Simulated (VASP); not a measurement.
Write the native input for VASP 6.6.1 that does the following.

```yaml
Task: single point
Functional: PBE
Potentials_or_basis: VASP PAW PBE potentials, release 64 (Ca_sv, B)
Cutoff: 520 eV
k_mesh: 6 × 6 × 6
Occupations: gaussian, width 0.1 eV
Spin: no spin polarisation
Dipole_correction: no
Further_INCAR_settings: ALGO = Normal; EDIFF = 1e-06; NBANDS = 22
```

The structure of Ca2B3 lies in POSCAR:

```
Ca2B3
1.0
    1.6857955226      0.9732944987      7.8145173763
   -1.6857955226      0.9732944987      7.8145173763
    0.0000000000     -1.9465889975      7.8145173763
Ca B
2 3
Direct
    0.4000000000      0.4000000000      0.4000000000
    0.6000000000      0.6000000000      0.6000000000
    0.0000000000      0.0000000000      0.0000000000
    0.2095000000      0.2095000000      0.2095000000
    0.7905000000      0.7905000000      0.7905000000
```

These files were run (other wordings do the same):

INCAR

```
PREC = Accurate
ENCUT = 520
EDIFF = 1E-6
ISMEAR = 0
SIGMA = 0.1
LREAL = False
LASPH = True
NELM = 80
ALGO = Normal
ISIF = 2
LWAVE = False
LCHARG = False
GGA = PE
NBANDS = 22
```

KPOINTS

```
Automatic mesh
0
Gamma
  6 6 6
```

Potentials or basis: VASP PAW PBE potentials, release 64 (Ca_sv, B).

Command:

```sh
$ cat potpaw_PBE.64/Ca_sv/POTCAR potpaw_PBE.64/B/POTCAR > POTCAR
$ mpirun -np 1 vasp_std > vasp.out
```

Results of the run:

| Quantity | Value |
| --- | --- |
| Pressure | 19.4 GPa |
| Largest force | 4.752 eV/Å |
| Band gap on the k mesh | zero (an odd number of electrons rules out a gap without spin polarisation) |

Caveat: the k points lie up to 0.36 Å⁻¹ apart, too coarse for converged energies and pressures of a metal; an odd number of electrons without spin polarisation forces a metal; a magnetic or distorted state may lie lower.

It took 3.9 min on 1 thread of Intel(R) Xeon(R) 6975P-C (Granite Rapids), on a shared host, peak memory 0.46 GiB.
